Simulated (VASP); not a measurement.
**KBr: relaxation of cell and atoms with PBE**

KBr:

```
K Br
1.0
     4.33610    0.00000    0.00000
    -2.16805    3.75517    0.00000
     0.00000    0.00000    4.45046
K Br
1 1
Cartesian
  0.0000 0.0000 0.0000
  2.1680 1.2517 2.2252
```

The cell was generated, and may not be a known phase.

- Program: VASP 6.6.1
- Task: relaxation of cell and atoms
- Functional: PBE
- Potentials or basis: VASP PAW PBE potentials, release 64 (K_sv, Br)
- Cutoff: 500 eV
- k mesh: 4 × 4 × 3
- Occupations: gaussian, width 0.15 eV
- Spin: no spin polarisation
- Dipole correction: no
- Further INCAR settings: ALGO = Normal; EDIFF = 1e-07; IBRION = 2; EDIFFG = -0.08; NSW = 36; ISIF = 3

```yaml
Relaxed_volume: 37.58 Å³/atom
Relaxed_cell: a = 4.550 Å, b = 4.550 Å, c = 4.191 Å, α = 90.00°, β = 90.00°, γ = 120.00°
Space_group_after_relaxing_to_0.1_Å: P-6m2 (No. 187)
Energy_gained_by_relaxing: 24.3 meV/atom
Ionic_steps: 3
Pressure_after_relaxing: 0.1 GPa
Band_gap_on_the_k_mesh: 4.10 eV
```

Step by step:
```
step  energy change (eV)  largest force (eV/Å)  pressure (GPa)  volume (Å³)
   1              0.0000                0.0000            0.35        72.47
   2             -0.0233                0.0000            0.28        73.27
   3             -0.0486                0.0000            0.15        75.15
```

Final structure:
```
CELL_PARAMETERS angstrom
4.55024 0.00000 0.00000
-2.27512 3.94062 0.00000
0.00000 0.00000 4.19113
ATOMIC_POSITIONS crystal
K 0.00000 0.00000 0.00000
Br 0.66667 0.33333 0.50000
```

Levels at points of the mesh, in eV from the valence-band top:
```csv
k point,band 6,band 7,band 8,band 9,band 10,band 11
"(0.00, 0.00, 0.00)",-0.16,-0.16,0.00,4.10,6.41,8.70
"(0.50, 0.00, 0.00)",-1.18,-0.28,-0.04,5.97,7.02,8.04
```

Wall time 22 s on 1 thread of Intel(R) Xeon(R) 6975P-C (Granite Rapids) (shared host), peak memory 0.18 GiB.

Caveat: the k points lie up to 0.50 Å⁻¹ apart in the final cell.
